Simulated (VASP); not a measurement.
# BAs (F-43m) in VASP: electric field gradients with r2SCAN

Aim: the electric field gradients of BAs with r2SCAN.

Everything below comes from runs of VASP 6.6.1. Logs are shortened: lines on timing, memory, paths and dates and some standing lists are left out, and cuts for length are marked.

**1. The cell of the first run**

It takes space group F-43m (No. 216, cubic). The conventional cell has a = 4.777 Å, b = 4.777 Å, c = 4.777 Å, α = 90.00°, β = 90.00°, γ = 90.00°. B (site symmetry -43m) has 4 As at 2.07 Å within 2.7 Å. As (site symmetry -43m) has 4 B at 2.07 Å within 2.7 Å.

**2. Electric field gradients, r2SCAN (13.63 Å³/atom)**

File POSCAR:

```
BAs
1.0
    0.0000000000      2.3885000000      2.3885000000
    2.3885000000      0.0000000000      2.3885000000
    2.3885000000      2.3885000000      0.0000000000
B As
1 1
Direct
    0.0000000000      0.0000000000      0.0000000000
    0.2500000000      0.2500000000      0.2500000000
```

File INCAR.step1:

```
SYSTEM = BAs
PREC = Accurate ; ENCUT = 460
ISMEAR = -1 ; SIGMA = 0.05
LREAL = .FALSE. ; LASPH = .TRUE.
NELM = 120 ; NBANDS = 11
GGA = PE ; ALGO = Normal
EDIFF = 1E-5 ; LWAVE = .TRUE.
LCHARG = .FALSE. ; GGA_COMPAT = .FALSE.
```

File INCAR.step2:

```
SYSTEM = BAs
PREC = Accurate ; ENCUT = 460
EDIFF = 1E-8 ; ISMEAR = -1
SIGMA = 0.05 ; LREAL = .FALSE.
LASPH = .TRUE. ; NELM = 120
ALGO = Normal ; ISIF = 2
LWAVE = .FALSE. ; LCHARG = .FALSE.
METAGGA = R2SCAN ; LMIXTAU = .TRUE.
LEFG = .TRUE. ; NBANDS = 11
ISTART = 1 ; GGA_COMPAT = .FALSE.
```

File KPOINTS:

```
Automatic mesh
0
G
  13 13 13
  0 0 0
```

Potentials or basis: VASP PAW PBE potentials, release 64 (B, As).

Launch:

```
$ cat potpaw_PBE.64/B/POTCAR potpaw_PBE.64/As/POTCAR > POTCAR
$ cp INCAR.step1 INCAR
$ mpirun -np 1 vasp_std > vasp.out
$ cp INCAR.step2 INCAR
$ mpirun -np 1 vasp_std > vasp.out
```

OUTCAR:

```text
SYSTEM = BAs
   PREC = Accurate
   ENCUT = 460
   EDIFF = 1E-8
   ISMEAR = -1
   LREAL = .FALSE.
   LASPH = .TRUE.
   NELM = 120
   ISIF = 2
   METAGGA = R2SCAN
   ISTART = 1

 ion  position               nearest neighbor table
   1  0.000  0.000  0.000-   2 2.07   2 2.07   2 2.07   2 2.07
   2  0.250  0.250  0.250-   1 2.07   1 2.07   1 2.07   1 2.07

  LATTYP: Found a face centered cubic cell.
 ALAT       =     4.7770000000

  Lattice vectors:

 A1 = (   0.0000000000,   2.3885000000,   2.3885000000)
 A2 = (   2.3885000000,   0.0000000000,   2.3885000000)
 A3 = (   2.3885000000,   2.3885000000,   0.0000000000)

Analysis of symmetry for initial positions (statically):
=====================================================================
 Subroutine PRICEL returns:
 Original cell was already a primitive cell.

 Routine SETGRP: Setting up the symmetry group for a
 face centered cubic supercell.

 Subroutine GETGRP returns: Found 24 space group operations
 (whereof 24 operations were pure point group operations)
 out of a pool of 48 trial point group operations.

The static configuration has the point symmetry T_d .

Analysis of symmetry for dynamics (positions and initial velocities):
=====================================================================
 Subroutine PRICEL returns:
 Original cell was already a primitive cell.

 Routine SETGRP: Setting up the symmetry group for a
 face centered cubic supercell.

 Subroutine GETGRP returns: Found 24 space group operations
 (whereof 24 operations were pure point group operations)
 out of a pool of 48 trial point group operations.

The dynamic configuration has the point symmetry T_d .

 Subroutine INISYM returns: Found 24 space group operations
 (whereof 24 operations are pure point group operations),
 and found     1 'primitive' translations

----------------------------------------------------------------------------------------

                                     Primitive cell

  volume of cell :      27.2525

  direct lattice vectors                    reciprocal lattice vectors
     0.000000000  2.388500000  2.388500000    -0.209336404  0.209336404  0.209336404
     2.388500000  0.000000000  2.388500000     0.209336404 -0.209336404  0.209336404
     2.388500000  2.388500000  0.000000000     0.209336404  0.209336404 -0.209336404

  length of vectors
     3.377849094  3.377849094  3.377849094     0.362581287  0.362581287  0.362581287

  position of ions in fractional coordinates (direct lattice)
     0.000000000  0.000000000  0.000000000
     0.250000000  0.250000000  0.250000000

  ion indices of the primitive-cell ions
   primitive index   ion index
                 1           1
                 2           2

----------------------------------------------------------------------------------------

 KPOINTS: Automatic mesh

Automatic generation of k-mesh.
 Grid dimensions read from file:
 generate k-points for:   13   13   13

 Generating k-lattice:

  Cartesian coordinates                     Fractional coordinates (reciprocal lattice)
    -0.016102800  0.016102800  0.016102800     0.076923077  0.000000000  0.000000000
     0.016102800 -0.016102800  0.016102800     0.000000000  0.076923077  0.000000000
     0.016102800  0.016102800 -0.016102800     0.000000000  0.000000000  0.076923077

  Length of vectors
     0.027890868  0.027890868  0.027890868

  Shift w.r.t. Gamma in fractional coordinates (k-lattice)
     0.000000000  0.000000000  0.000000000

 Subroutine IBZKPT returns following result:
 ===========================================

 Found     84 irreducible k-points:

 Following reciprocal coordinates:
            Coordinates               Weight
  0.000000  0.000000  0.000000      1.000000
  0.076923  0.000000  0.000000      8.000000
  0.153846  0.000000  0.000000      8.000000
  0.230769  0.000000  0.000000      8.000000
  0.307692  0.000000  0.000000      8.000000
  0.384615  0.000000  0.000000      8.000000
[... 16 lines left out ...]
  0.384615  0.153846  0.000000     24.000000
  0.461538  0.153846  0.000000     24.000000
 [... further k-points ...]
   k-points           NKPTS =     84   k-points in BZ     NKDIM =     84   number of bands    NBANDS=     11
   number of dos      NEDOS =    301   number of ions     NIONS =      2
   total plane-waves  NPLWV =  13824
   dimension x,y,z NGX =    24 NGY =   24 NGZ =   24
   dimension x,y,z NGXF=    48 NGYF=   48 NGZF=   48
   ions per type =               1   1
   NGX,Y,Z   is equivalent  to a cutoff of  11.81, 11.81, 11.81 a.u.
   NGXF,Y,Z  is equivalent  to a cutoff of  23.62, 23.62, 23.62 a.u.
 SYSTEM =  BAs
   PREC   = accura    normal or accurate (medium, high low for compatibility)
   ISTART =      1    job   : 0-new  1-cont  2-samecut
   ICHARG =      0    charge: 1-file 2-atom 10-const
   ISPIN  =      1    spin polarized calculation?
   LNONCOLLINEAR =      F non collinear calculations
   LSORBIT =      F    spin-orbit coupling
   LASPH  =      T    aspherical Exc in radial PAW
   ENCUT  =  460.0 eV  33.81 Ry    5.81 a.u.   5.91  5.91  5.91*2*pi/ulx,y,z
   NELM   =    120;   NELMIN=  2; NELMDL=  0     # of ELM steps
   EDIFF  = 0.1E-07   stopping-criterion for ELM
   LREAL  =      F    real-space projection
   EDIFFG = 0.1E-06   stopping-criterion for IOM
   NSW    =      0    number of steps for IOM
   IBRION =     -1    ionic relax: 0-MD 1-quasi-New 2-CG
   NFREE  =      0    steps in history (QN), initial steepest desc. (CG)
   ISIF   =      2    stress and relaxation
   ISYM   =      2    0-nonsym 1-usesym 2-fastsym
   POTIM  = 0.5000    time-step for ionic-motion
   TEBEG  =    0.0;   TEEND  =   0.0 temperature during run
   PSTRESS=    0.0 pullay stress
   NELECT =       8.0000    total number of electrons
   NUPDOWN=      -1.0000    fix difference up-down
   EMIN   =  10.00;   EMAX   =-10.00  energy-range for DOS
   EFERMI =   0.00;   METHOD = LEGACY
   ISMEAR =    -1;   SIGMA  =   0.05  broadening in eV -4-tet -1-fermi 0-gaus
   EFERMI_NEDOS =   21; number of points for ismear=-14 and -15
   IALGO  =     38    algorithm
   IMIX   =      4    mixing-type and parameters
     AMIX     =   0.40;   BMIX     =  1.00
     AMIX_MAG =   1.60;   BMIX_MAG =  1.00
  volume/ion in A,a.u.               =      13.63        91.95
  Fermi-wavevector in a.u.,A,eV,Ry     =   1.088018  2.056057 16.106360  1.183784
  Thomas-Fermi vector in A             =   2.224191
   LORBIT       =      0    0 simple, 1 ext, 2 COOP (PROOUT), +10 PAW based schemes
   METAGGA = R2SCAN    functional components
   LHFCALC =     F    Hartree Fock is set to
   AEXX    =    0.0000 exact exchange contribution
   IVDW    =     0    specifies the selected vdW correction
   LEPSILON=     F    determine dielectric tensor
   LRPA    =     F    only Hartree local field effects (RPA)
 non-spin polarized calculation
  energy-cutoff  :      460.00
  volume of cell :       27.25
 maximum number of plane-waves:       623
   NGX = 11   NGY = 11   NGZ = 11

 number of electron       7.9999999 magnetization

 Free energy of the ion-electron system (eV)
  ---------------------------------------------------
  ext. energy  EPLUGINS =         0.00000000
  ---------------------------------------------------
  free energy    TOTEN  =       -22.25474252 eV

  energy without entropy =      -22.25474252  energy(sigma->0) =      -22.25474252

 E-fermi :   6.6939     XC(G=0): -11.1335

 val. band max:        6.0238651048   @ k =   0.0000   0.0000   0.0000
 cond. band min:       7.3974354879   @ k =   0.3846   0.3846   0.0000
 fundamental gap:      1.3735703831
 Fermi energy:         6.6939384236

 k-point     1 :       0.0000    0.0000    0.0000
  band No.  band energies     occupation
      1     -10.1348      2.00000
      2       6.0239      2.00000
      3       6.0239      2.00000
      4       6.0239      2.00000
      5       9.4691      0.00000
      6       9.4691      0.00000
      7       9.4691      0.00000
      8      11.1763      0.00000
      9      16.4033      0.00000
     10      19.4643      0.00000
     11      19.4643      0.00000
[... 309 lines left out ...]
 k-point    24 :       0.4615    0.1538    0.0000
  band No.  band energies     occupation
      1      -7.2508      2.00000
      2      -2.2404      2.00000
      3       2.5656      2.00000
      4       3.3205      2.00000
      5       9.3784      0.00000
      6      11.7563      0.00000
      7      12.6908      0.00000
      8      14.5066      0.00000
      9      18.5247      0.00000
     10      21.0053      0.00000
     11      21.8728      0.00000

 [... further k-points ...]

------------------------ aborting loop because EDIFF is reached ----------------------------------------

  FORCE on cell =-STRESS in cart. coord.  units (eV):
  Direction    XX          YY          ZZ          XY          YZ          ZX
  --------------------------------------------------------------------------------------
  -------------------------------------------------------------------------------------
  Total        0.1492669      0.1492669      0.1492669     -0.0000000     -0.0000000      0.0000000
  in kB        8.7754293      8.7754293      8.7754293     -0.0000000     -0.0000000      0.0000000
  external PRESSURE =       8.7754293 kB  Pullay stress =       0.0000000 kB

 VOLUME and BASIS-vectors are now :
 -----------------------------------------------------------------------------
  energy-cutoff  :      460.00
  volume of cell :       27.25
      direct lattice vectors                 reciprocal lattice vectors
     0.000000000  2.388500000  2.388500000    -0.209336404  0.209336404  0.209336404
     2.388500000  0.000000000  2.388500000     0.209336404 -0.209336404  0.209336404
     2.388500000  2.388500000  0.000000000     0.209336404  0.209336404 -0.209336404

 POSITION                                       TOTAL-FORCE (eV/Angst)
 -----------------------------------------------------------------------------------
      0.00000      0.00000      0.00000        -0.000000     -0.000000     -0.000000
      1.19425      1.19425      1.19425         0.000000      0.000000      0.000000
 -----------------------------------------------------------------------------------
    total drift:                                0.000000      0.000000      0.000000

  FREE ENERGIE OF THE ION-ELECTRON SYSTEM (eV)
  ---------------------------------------------------
  free  energy   TOTEN  =       -22.2547425233 eV

  energy  without entropy=      -22.2547425157  energy(sigma->0) =      -22.25474252

 Electric field gradients (V/A^2)
---------------------------------------------------------------------
 ion       V_xx      V_yy      V_zz      V_xy      V_xz      V_yz
---------------------------------------------------------------------
   1       0.000     0.000     0.000    -0.000    -0.000    -0.000
   2       0.000    -0.000    -0.000    -0.000    -0.000    -0.000
---------------------------------------------------------------------

 Electric field gradients after diagonalization (V/A^2)
 (convention: |V_zz| > |V_xx| > |V_yy|)
----------------------------------------------------------------------
 ion       V_xx      V_yy      V_zz     asymmetry (V_yy - V_xx)/ V_zz
----------------------------------------------------------------------
   1       0.000     0.000    -0.000       0.000
   2       0.000     0.000    -0.000       0.000
----------------------------------------------------------------------

           NMR quadrupolar parameters

 Cq : quadrupolar parameter    Cq=e*Q*V_zz/h
 eta: asymmetry parameters     (V_yy - V_xx)/ V_zz
 Q  : nuclear electric quadrupole moment in mb (millibarn)
----------------------------------------------------------------------
 ion       Cq(MHz)       eta       Q (mb)
----------------------------------------------------------------------
   1      -0.000       0.000       1.000
   2      -0.000       0.000       1.000
----------------------------------------------------------------------
```

Run time: 50 s. Hardware: 1 thread of Intel Xeon (Emerald Rapids), shared host; peak memory 0.16 GiB.

Results:

* Free energy: -22.2547 eV
* Pressure: 0.9 GPa
* Band gap on the k mesh: 1.37 eV (least direct gap 3.45 eV)
* Largest electric field gradient by atom: under 0.05 V/Å² on every atom

Caveat: the PAW data sets were made with another functional, which shifts forces and pressure a little; an odd mesh through Γ misses points on the zone boundary, where band edges can lie.
